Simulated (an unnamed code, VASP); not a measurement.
**Two plane-wave programs on Ba2ZnP2**

```
CELL_PARAMETERS angstrom
5.10312 0.00000 0.00000
-2.55156 4.41943 0.00000
0.00000 0.00000 6.91410
ATOMIC_POSITIONS crystal
Ba 0.66667 0.33333 0.27485
Ba 0.33333 0.66667 0.72515
Zn 0.00000 0.00000 0.00000
P 0.66667 0.33333 0.81041
P 0.33333 0.66667 0.18959
```

Change from the starting cell: species swapped into the MgAl2Ge2 type (P-3m1, No. 164).

Alike in both runs: functional PBE; k mesh 4 × 4 × 2; occupations gaussian, width 0.2 eV; no spin polarisation.

The unnamed code relaxed the structure, and its values are those at the end. VASP's run is a single point on that final structure, the one shown.

|  | VASP | unnamed code |
| --- | --- | --- |
| version | VASP 6.6.1 | unnamed code |
| potentials or method | VASP PAW PBE potentials, release 64 (Ba_sv, Zn, P) | scalar-relativistic, plane waves, PAW |
| plane-wave cutoff (eV) | 500 | 420 |
| valence electrons in the cell | 42 | 42 |

|  | VASP | unnamed code | unnamed code less VASP |
| --- | --- | --- | --- |
| gap on the k mesh at the Fermi level (eV) | none | none | - |
| pressure (GPa) | 1.0 | 0.3 | -0.64 |
| rms of the force components (eV/Å) | 0.036 | 0.012 | -0.0240 |

A gap of «none» marks a metal or a gap that the smearing closes.

The k mesh is coarse, so the values compare programs but aren't converged. Neither program's run includes spin-orbit coupling.

Cost of the runs:

- unnamed code: 21 s of wall time on 1 thread of an Arm Neoverse V2, started by `dft run input.yaml --threads 1 --pin off --max-ram 2560MiB --backend cpu --events-out ev --progress --plain --runs-dir out`.

Each run was timed once on a shared host, so it is rough. The unnamed code's time covers its whole relaxation, of 7 steps. The unnamed code was a development build.
